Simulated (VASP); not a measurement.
# TiAl2 (Cmmm) in VASP: notebook

TiAl2 is run at these levels: PBEsol; tasks: single point.

All numbers are computed with VASP 6.6.1; they aren't measurements. Logs are shortened: lines on timing, memory, paths and dates and some standing lists are left out, and cuts for length are marked.

## 1. The cell of the first run

It takes space group Cmmm (No. 65, orthorhombic). Conventional cell: a = 3.706 Å, b = 11.450 Å, c = 4.171 Å, α = 90.00°, β = 90.00°, γ = 90.00°. Ti (site symmetry m2m) has 10 Al at 2.58 to 2.86 Å and 2 Ti at 2.84 Å within 3.4 Å. Al (site symmetry mmm) has 4 Ti at 2.58 Å and 8 Al at 2.79 to 2.88 Å within 3.4 Å. Al (site symmetry m2m) has 6 Al at 2.56 to 2.88 Å and 6 Ti at 2.80 to 2.86 Å within 3.4 Å. Within 3.8 Å of Al (site symmetry mmm) lie 12 Al at 2.71 to 3.75 Å and 4 Ti at 2.75 Å.

## 2. Single point, PBEsol (strain -0.050 along x and y, +0.050 along z)

File INCAR:

```
SYSTEM = TiAl2
PREC     = Accurate       ! precision mode
ENCUT    = 520            ! plane-wave cutoff, eV
EDIFF    = 1E-6           ! SCF threshold, eV
ISMEAR   = 0              ! smearing method
SIGMA    = 0.15           ! smearing width, eV
LREAL    = .False.        ! projectors in reciprocal space
LASPH    = .True.         ! aspherical terms in the spheres
NELM     = 100            ! most SCF steps
ALGO     = Fast           ! electronic algorithm
ISIF     = 2              ! what is computed and relaxed
LWAVE    = .False.        ! write WAVECAR
LCHARG   = .True.         ! write CHGCAR
GGA      = PS             ! functional
LELF     = .True.         ! ELF
LVHAR    = .True.       
NBANDS   = 27             ! bands
```

File KPOINTS:

```
regular mesh
0
Gamma
  14 14 12
  0 0 0
```

File POSCAR:

```
TiAl2
1.0
    1.8528172424     -5.7249628382      0.0000000000
    1.8528172424      5.7249628382      0.0000000000
    0.0000000000      0.0000000000      4.1710462271
Ti Al
2 4
Direct
    0.6562199823      0.3437800177      0.0000000000
    0.3437800177      0.6562199823      0.0000000000
    0.0000000000      0.0000000000      0.0000000000
    0.8270962381      0.1729037619      0.5000000000
    0.1729037619      0.8270962381      0.5000000000
    0.5000000000      0.5000000000      0.5000000000
```

Potentials or basis: VASP PAW PBE potentials, release 64 (Ti_sv, Al).

On the command line:

```sh
$ cat potpaw_PBE.64/Ti_sv/POTCAR potpaw_PBE.64/Al/POTCAR > POTCAR
$ mpirun -np 1 vasp_std > vasp.out
```

OUTCAR:

```text
SYSTEM = TiAl2
   PREC = Accurate
   ENCUT = 520
   EDIFF = 1E-6
   ISMEAR = 0
   LREAL = .False.
   LASPH = .True.
   NELM = 100
   ISIF = 2
   GGA = PS

 ion  position               nearest neighbor table
   1  0.656  0.344  0.000-   3 2.58   3 2.58   6 2.75   6 2.75   5 2.80   5 2.80   5 2.80   5 2.80
                             2 2.84   2 2.84   4 2.86   4 2.86
   2  0.344  0.656  0.000-   3 2.58   3 2.58   6 2.75   6 2.75   4 2.80   4 2.80   4 2.80   4 2.80
                             1 2.84   1 2.84   5 2.86   5 2.86
   3  0.000  0.000  0.000-   1 2.58   2 2.58   1 2.58   2 2.58   6 2.79   6 2.79   6 2.79   6 2.79
                             4 2.88   4 2.88   5 2.88   5 2.88
   4  0.827  0.173  0.500-   5 2.56   5 2.56   6 2.71   6 2.71   2 2.80   2 2.80   2 2.80   2 2.80
                             1 2.86   1 2.86   3 2.88   3 2.88
   5  0.173  0.827  0.500-   4 2.56   4 2.56   6 2.71   6 2.71   1 2.80   1 2.80   1 2.80   1 2.80
                             2 2.86   2 2.86   3 2.88   3 2.88
   6  0.500  0.500  0.500-   5 2.71   4 2.71   5 2.71   4 2.71   1 2.75   2 2.75   1 2.75   2 2.75
                             3 2.79   3 2.79   3 2.79   3 2.79

  LATTYP: Found a base centered orthorhombic cell.
 ALAT       =     3.7056344848
 B/A-ratio  =     3.0898691502
 C/A-ratio  =     1.1255956960

  Lattice vectors:

 A1 = (   1.8528172424,  -5.7249628382,   0.0000000000)
 A2 = (   1.8528172424,   5.7249628382,   0.0000000000)
 A3 = (   0.0000000000,   0.0000000000,   4.1710462271)

Analysis of symmetry for initial positions (statically):
=====================================================================
 Subroutine PRICEL returns:
 Original cell was already a primitive cell.

 Routine SETGRP: Setting up the symmetry group for a
 base centered orthorhombic supercell.

 Subroutine GETGRP returns: Found  8 space group operations
 (whereof  8 operations were pure point group operations)
 out of a pool of  8 trial point group operations.

The static configuration has the point symmetry D_2h.

Analysis of symmetry for dynamics (positions and initial velocities):
=====================================================================
 Subroutine PRICEL returns:
 Original cell was already a primitive cell.

 Routine SETGRP: Setting up the symmetry group for a
 base centered orthorhombic supercell.

 Subroutine GETGRP returns: Found  8 space group operations
 (whereof  8 operations were pure point group operations)
 out of a pool of  8 trial point group operations.

The dynamic configuration has the point symmetry D_2h.

 Subroutine INISYM returns: Found  8 space group operations
 (whereof  8 operations are pure point group operations),
 and found     1 'primitive' translations

----------------------------------------------------------------------------------------

                                     Primitive cell

  volume of cell :      88.4872

  direct lattice vectors                    reciprocal lattice vectors
     1.852817242 -5.724962838  0.000000000     0.269859319 -0.087336811  0.000000000
     1.852817242  5.724962838  0.000000000     0.269859319  0.087336811  0.000000000
     0.000000000  0.000000000  4.171046227     0.000000000  0.000000000  0.239748002

  length of vectors
     6.017319273  6.017319273  4.171046227     0.283640214  0.283640214  0.239748002

  position of ions in fractional coordinates (direct lattice)
     0.656219982  0.343780018  0.000000000
     0.343780018  0.656219982  0.000000000
     0.000000000  0.000000000  0.000000000
     0.827096238  0.172903762  0.500000000
     0.172903762  0.827096238  0.500000000
     0.500000000  0.500000000  0.500000000

  ion indices of the primitive-cell ions
   primitive index   ion index
                 1           1
                 2           2
                 3           3
                 4           4
                 5           5
                 6           6

----------------------------------------------------------------------------------------

 KPOINTS: regular mesh

Automatic generation of k-mesh.
 Grid dimensions read from file:
 generate k-points for:   14   14   12

 Generating k-lattice:

  Cartesian coordinates                     Fractional coordinates (reciprocal lattice)
     0.019275666 -0.006238344  0.000000000     0.071428571  0.000000000  0.000000000
     0.019275666  0.006238344  0.000000000     0.000000000  0.071428571  0.000000000
     0.000000000  0.000000000  0.019979000     0.000000000  0.000000000  0.083333333

  Length of vectors
     0.020260015  0.020260015  0.019979000

  Shift w.r.t. Gamma in fractional coordinates (k-lattice)
     0.000000000  0.000000000  0.000000000

 Subroutine IBZKPT returns following result:
 ===========================================

 Found    399 irreducible k-points:

 Following reciprocal coordinates:
            Coordinates               Weight
  0.000000  0.000000  0.000000      1.000000
  0.071429  0.000000  0.000000      4.000000
  0.142857  0.000000  0.000000      4.000000
  0.214286 -0.000000  0.000000      4.000000
  0.285714  0.000000  0.000000      4.000000
  0.357143  0.000000  0.000000      4.000000
[... 16 lines left out ...]
  0.214286  0.142857  0.000000      4.000000
  0.285714  0.142857  0.000000      4.000000
 [... further k-points ...]
   k-points           NKPTS =    399   k-points in BZ     NKDIM =    399   number of bands    NBANDS=     27
   number of dos      NEDOS =    301   number of ions     NIONS =      6
   total plane-waves  NPLWV =  73728
   dimension x,y,z NGX =    48 NGY =   48 NGZ =   32
   dimension x,y,z NGXF=    96 NGYF=   96 NGZF=   64
   ions per type =               2   4
   NGX,Y,Z   is equivalent  to a cutoff of  13.26, 13.26, 12.75 a.u.
   NGXF,Y,Z  is equivalent  to a cutoff of  26.52, 26.52, 25.51 a.u.
 SYSTEM =  TiAl2
   PREC   = accura    normal or accurate (medium, high low for compatibility)
   ISTART =      0    job   : 0-new  1-cont  2-samecut
   ICHARG =      2    charge: 1-file 2-atom 10-const
   ISPIN  =      1    spin polarized calculation?
   LNONCOLLINEAR =      F non collinear calculations
   LSORBIT =      F    spin-orbit coupling
   LASPH  =      T    aspherical Exc in radial PAW
   ENCUT  =  520.0 eV  38.22 Ry    6.18 a.u.  11.19 11.19  7.76*2*pi/ulx,y,z
   NELM   =    100;   NELMIN=  2; NELMDL= -5     # of ELM steps
   EDIFF  = 0.1E-05   stopping-criterion for ELM
   LREAL  =      F    real-space projection
   EDIFFG = 0.1E-04   stopping-criterion for IOM
   NSW    =      0    number of steps for IOM
   IBRION =     -1    ionic relax: 0-MD 1-quasi-New 2-CG
   NFREE  =      0    steps in history (QN), initial steepest desc. (CG)
   ISIF   =      2    stress and relaxation
   ISYM   =      2    0-nonsym 1-usesym 2-fastsym
   POTIM  = 0.5000    time-step for ionic-motion
   TEBEG  =    0.0;   TEEND  =   0.0 temperature during run
   PSTRESS=    0.0 pullay stress
   NELECT =      36.0000    total number of electrons
   NUPDOWN=      -1.0000    fix difference up-down
   EMIN   =  10.00;   EMAX   =-10.00  energy-range for DOS
   EFERMI =   0.00;   METHOD = LEGACY
   ISMEAR =     0;   SIGMA  =   0.15  broadening in eV -4-tet -1-fermi 0-gaus
   EFERMI_NEDOS =   21; number of points for ismear=-14 and -15
   IALGO  =     68    algorithm
   IMIX   =      4    mixing-type and parameters
     AMIX     =   0.40;   BMIX     =  1.00
     AMIX_MAG =   1.60;   BMIX_MAG =  1.00
  volume/ion in A,a.u.               =      14.75        99.52
  Fermi-wavevector in a.u.,A,eV,Ry     =   1.213060  2.292351 20.021168  1.471514
  Thomas-Fermi vector in A             =   2.348524
   LORBIT       =      0    0 simple, 1 ext, 2 COOP (PROOUT), +10 PAW based schemes
   GGA     = PS    functional components
   LHFCALC =     F    Hartree Fock is set to
   AEXX    =    0.0000 exact exchange contribution
   IVDW    =     0    specifies the selected vdW correction
   LEPSILON=     F    determine dielectric tensor
   LRPA    =     F    only Hartree local field effects (RPA)
 non-spin polarized calculation
 RMM-DIIS sequential band-by-band and
 Gauss-broadening in eV      SIGMA  =   0.15
  energy-cutoff  :      520.00
  volume of cell :       88.49
 maximum number of plane-waves:      2408
 NGX is ok and might be reduce to    48

 number of electron      35.9999999 magnetization

 Free energy of the ion-electron system (eV)
  ---------------------------------------------------
  ext. energy  EPLUGINS =         0.00000000
  ---------------------------------------------------
  free energy    TOTEN  =       -35.24520721 eV

  energy without entropy =      -35.21744747  energy(sigma->0) =      -35.23132734

 E-fermi :   9.2569     XC(G=0): -11.2603

 val. band max:        9.2565420376   @ k =  -0.3571   0.2857   0.5000
 cond. band min:       9.2581436152   @ k =   0.5000   0.1429   0.1667
 fundamental gap:      0.0016015776
 Fermi energy:         9.2568952809

 k-point     1 :       0.0000    0.0000    0.0000
  band No.  band energies     occupation
      1     -47.0589      2.00000
      2     -47.0022      2.00000
      3     -23.5815      2.00000
      4     -23.5233      2.00000
      5     -23.5196      2.00000
      6     -23.4609      2.00000
[... 19 lines left out ...]
     26      13.2194      0.00000
     27      13.3724      0.00000

 k-point     2 :       0.0714    0.0000    0.0000
  band No.  band energies     occupation
      1     -47.0581      2.00000
      2     -47.0028      2.00000
      3     -23.5806      2.00000
      4     -23.5238      2.00000
      5     -23.5196      2.00000
      6     -23.4645      2.00000
[... 19 lines left out ...]
     26      13.1920      0.00000
     27      13.7766      0.00000

 k-point     3 :       0.1429    0.0000    0.0000
  band No.  band energies     occupation
      1     -47.0557      2.00000
      2     -47.0046      2.00000
      3     -23.5779      2.00000
      4     -23.5255      2.00000
      5     -23.5198      2.00000
      6     -23.4743      2.00000
[... 594 lines left out ...]
      1     -47.0417      2.00000
      2     -47.0161      2.00000
      3     -23.5630      2.00000
      4     -23.5362      2.00000
      5     -23.5311      2.00000
      6     -23.5114      2.00000
[... 19 lines left out ...]
     26      13.5421      0.00000
     27      13.5988      0.00000

 k-point    24 :       0.2857    0.1429    0.0000
  band No.  band energies     occupation
      1     -47.0355      2.00000
      2     -47.0217      2.00000
      3     -23.5565      2.00000
      4     -23.5416      2.00000
      5     -23.5342      2.00000
      6     -23.5186      2.00000
[... 19 lines left out ...]
     26      12.9287      0.00000
     27      13.1577      0.00000

 [... further k-points ...]

------------------------ aborting loop because EDIFF is reached ----------------------------------------

  FORCE on cell =-STRESS in cart. coord.  units (eV):
  Direction    XX          YY          ZZ          XY          YZ          ZX
  --------------------------------------------------------------------------------------
  -------------------------------------------------------------------------------------
  Total        7.2081520      7.7249509     -1.6896660      0.0000000      0.0000000      0.0000000
  in kB      130.5131485    139.8704767    -30.5936432      0.0000000      0.0000000      0.0000000
  external PRESSURE =      79.9299940 kB  Pullay stress =       0.0000000 kB

 VOLUME and BASIS-vectors are now :
 -----------------------------------------------------------------------------
  energy-cutoff  :      520.00
  volume of cell :       88.49
      direct lattice vectors                 reciprocal lattice vectors
     1.852817242 -5.724962838  0.000000000     0.269859319 -0.087336811  0.000000000
     1.852817242  5.724962838  0.000000000     0.269859319  0.087336811  0.000000000
     0.000000000  0.000000000  4.171046227     0.000000000  0.000000000  0.239748002

 POSITION                                       TOTAL-FORCE (eV/Angst)
 -----------------------------------------------------------------------------------
      1.85282     -1.78871      0.00000        -0.000000     -0.518227      0.000000
      1.85282      1.78871      0.00000        -0.000000      0.518227     -0.000000
      0.00000      0.00000      0.00000        -0.000000      0.000000      0.000000
      1.85282     -3.74523      2.08552        -0.000000     -0.216460      0.000000
      1.85282      3.74523      2.08552        -0.000000      0.216460      0.000000
      1.85282      0.00000      2.08552         0.000000      0.000000      0.000000
 -----------------------------------------------------------------------------------
    total drift:                                0.000000     -0.000000      0.000000

  FREE ENERGIE OF THE ION-ELECTRON SYSTEM (eV)
  ---------------------------------------------------
  free  energy   TOTEN  =       -35.2452072084 eV

  energy  without entropy=      -35.2174474720  energy(sigma->0) =      -35.23132734
```

Wall time 27 min (1 thread of Intel Xeon 6975P-C (Granite Rapids), shared host); peak memory 0.85 GiB.

What came out:

| Quantity | Value |
| --- | --- |
| Free energy | -35.2452 eV |
| Pressure | 8.0 GPa |
| Largest force | 0.518 eV/Å |
| Band gap on the k mesh | zero (bands 18 and 19 overlap by 1.08 eV) |

Forces on the atoms (eV/Å):
```
Ti   0.000 -0.518  0.000
Ti   0.000  0.518  0.000
Al   0.000  0.000  0.000
Al   0.000 -0.216  0.000
Al   0.000  0.216  0.000
Al   0.000  0.000  0.000
```

Caveat: the cell differs from its parent crystal (strain -0.050 along x and y, +0.050 along z); the stress differs along the axes, from -3 to 14 GPa; the PAW data sets were made with another functional, which shifts forces and pressure a little.

## 3. Single point, PBEsol (strain +0.000 along x and y, -0.050 along z)

File INCAR:

```
SYSTEM = TiAl2
PREC = Accurate
ENCUT = 520
EDIFF = 1E-6
ISMEAR = 0
SIGMA = 0.15
LREAL = .False.
LASPH = .True.
NELM = 60
ALGO = Fast
ISIF = 2
LWAVE = .False.
LCHARG = .False.
GGA = PS
NBANDS = 27
```

KPOINTS is that of step 2.

POSCAR, as its differences from that of step 2:

```diff
@@ -2,5 +2,5 @@
 1.0
-    1.8528172424     -5.7249628382      0.0000000000
-    1.8528172424      5.7249628382      0.0000000000
-    0.0000000000      0.0000000000      4.1710462271
+    1.9503339394     -6.0262766718      0.0000000000
+    1.9503339394      6.0262766718      0.0000000000
+    0.0000000000      0.0000000000      3.7738037293
 Ti Al
```

Potentials or basis: VASP PAW PBE potentials, release 64 (Ti_sv, Al).

On the command line:

```sh
$ cat potpaw_PBE.64/Ti_sv/POTCAR potpaw_PBE.64/Al/POTCAR > POTCAR
$ mpirun -np 1 vasp_std > vasp.out
```

It took 23 min on 1 thread of Intel Xeon 6975P-C (Granite Rapids), shared host; peak memory 0.85 GiB.

The run converged. Its results:

```
Free energy            : -35.5018 eV
Pressure               : 6.6 GPa
Largest force          : 0.066 eV/Å
Band gap on the k mesh : zero (bands 18 and 19 overlap by 1.72 eV)
```

Forces in eV/Å, atoms in the order of the input:
```
Ti   0.000  0.066  0.000
Ti   0.000 -0.066  0.000
Al   0.000  0.000  0.000
Al   0.000 -0.022  0.000
Al   0.000  0.022  0.000
Al   0.000  0.000  0.000
```

Stress tensor (GPa, compression positive):
```
 4.63  0.00  0.00
 0.00  4.11  0.00
 0.00  0.00 11.10
```

Levels at points of the mesh, in eV from the Fermi level:
```csv
k point,band 16,band 17,band 18,band 19,band 20,band 21
"(0.00, 0.00, 0.00)",-0.71,-0.70,-0.31,0.42,0.72,0.77
"(0.50, 0.00, 0.00)",-1.13,-1.10,-0.06,0.91,1.19,1.39
"(0.50, 0.50, 0.00)",-1.40,-0.71,-0.46,0.28,1.08,1.23
"(0.00, 0.00, 0.50)",-1.07,-0.29,0.06,0.53,1.10,1.31
"(0.50, 0.00, 0.50)",-1.83,-1.67,-1.26,-0.62,1.25,1.48
"(0.50, 0.50, 0.50)",-0.92,-0.15,0.82,1.15,1.51,1.67
```

Caveat: the cell differs from its parent crystal (strain +0.000 along x and y, -0.050 along z); the stress differs along the axes, from 4 to 11 GPa; the PAW data sets were made with another functional, which shifts forces and pressure a little.

(Continued in part 2 of 2.)
